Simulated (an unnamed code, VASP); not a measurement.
# Two plane-wave programs on PtAu

```
CELL_PARAMETERS angstrom
2.81930 0.00000 0.00000
-1.40965 2.44158 0.00000
0.00000 0.00000 26.88351
ATOMIC_POSITIONS crystal
Pt 0.33333 0.66667 0.27898
Pt 0.00000 0.00000 0.45580
Pt 0.66667 0.33333 0.63261
Au 0.66667 0.33333 0.36739
Au 0.33333 0.66667 0.54420
Au 0.00000 0.00000 0.72102
```

Alike in both runs: task single point; functional PBE; k mesh 11 × 11 × 1; occupations fermi-dirac, width 0.05 eV; no spin polarisation.

|  | VASP | unnamed code |
| --- | --- | --- |
| version | VASP 6.6.1 | unnamed code |
| potentials or method | VASP PAW PBE potentials, release 64 (Pt, Au) | unnamed-code PAW |
| plane-wave cutoff (eV) | 400 | 420 |
| valence electrons in the cell | 63 | 111 |

```tsv
	VASP	unnamed code	unnamed code less VASP
gap on the k mesh at the Fermi level (eV)	none	none	-
rms of the force components (eV/Å)	0.074	0.078	+0.0033
```

A gap of «none» marks a metal or a gap that the smearing closes. VASP's potentials hold 63 valence electrons a cell and the unnamed code's 111, so a difference there can come from the potentials and not from the codes.

Spin-orbit coupling is off throughout.

Cost of the runs:

- unnamed code: 6.8 s of wall time on 4 threads of an Arm Neoverse V2, started by `dft run input.yaml --threads 4 --pin off --max-ram 11264MiB --backend cpu --events-out ev --progress --plain --runs-dir out`.

Each run was timed once on a host shared with other jobs, which can slow it. A run may also have computed things that aren't shown. The unnamed code was a development build.
